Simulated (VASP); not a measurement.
SiO2:

```xyz
6
Lattice="-2.3886 2.4146 3.7698 2.3705 -2.3479 3.7160 2.4211 2.3804 -3.7274" Properties=species:S:1:pos:R:3 pbc="T T T"
Si    0.0664   -0.0708   -0.1214
Si    0.2564    2.3573    1.8066
O     1.2982    2.8148    2.7908
O     0.5549    1.2004    0.8963
O    -1.1354    1.8266    2.7134
O    -0.4993    3.6193    0.9951
```

Base run:

- Program: VASP 6.6.1
- Functional: PBEsol
- Potentials or basis: VASP PAW PBE potentials, release 64 (Si, O)
- Cutoff: 520 eV
- k mesh: 4 × 4 × 6
- Occupations: gaussian, width 0.02 eV
- Spin: no spin polarisation

Its results: band gap on the k mesh 5.60 eV, direct; pressure 9.6 GPa; largest force 8.319 eV/Å.

Question: After a change of settings the same cell gave: band gap on the k mesh 5.50 eV; pressure 10.7 GPa; largest force 8.047 eV/Å. Which change was it?
A. k mesh from 4 × 4 × 6 to 6 × 6 × 6; further incar settings from ALGO = Normal; EDIFF = 1e-06; NBANDS = 25 to ALGO = Normal; EDIFF = 1e-07; NBANDS = 25
B. k mesh from 4 × 4 × 6 to 6 × 6 × 8; further incar settings from ALGO = Normal; EDIFF = 1e-06; NBANDS = 25 to ALGO = Normal; EDIFF = 1e-07; NBANDS = 25
C. k mesh from 4 × 4 × 6 to 1 × 1 × 1
D. k mesh from 4 × 4 × 6 to 4 × 4 × 4; further incar settings from ALGO = Normal; EDIFF = 1e-06; NBANDS = 25 to ALGO = Normal; EDIFF = 1e-07; NBANDS = 25

Answer: C.

Caveats: some runs use coarse meshes; the PAW data sets were made with another functional, which shifts forces and pressure a little.

Cost: 7 timed runs behind this (PBEsol single point; inputs of 6 atoms) took 9.3 s to 5.8 min of wall time each (median 87 s), on one MPI rank of Intel Xeon Platinum 8488C (Sapphire Rapids). Launch command of the longest: `mpirun -np 1 vasp_std > vasp.out`. The hosts were shared with other jobs.
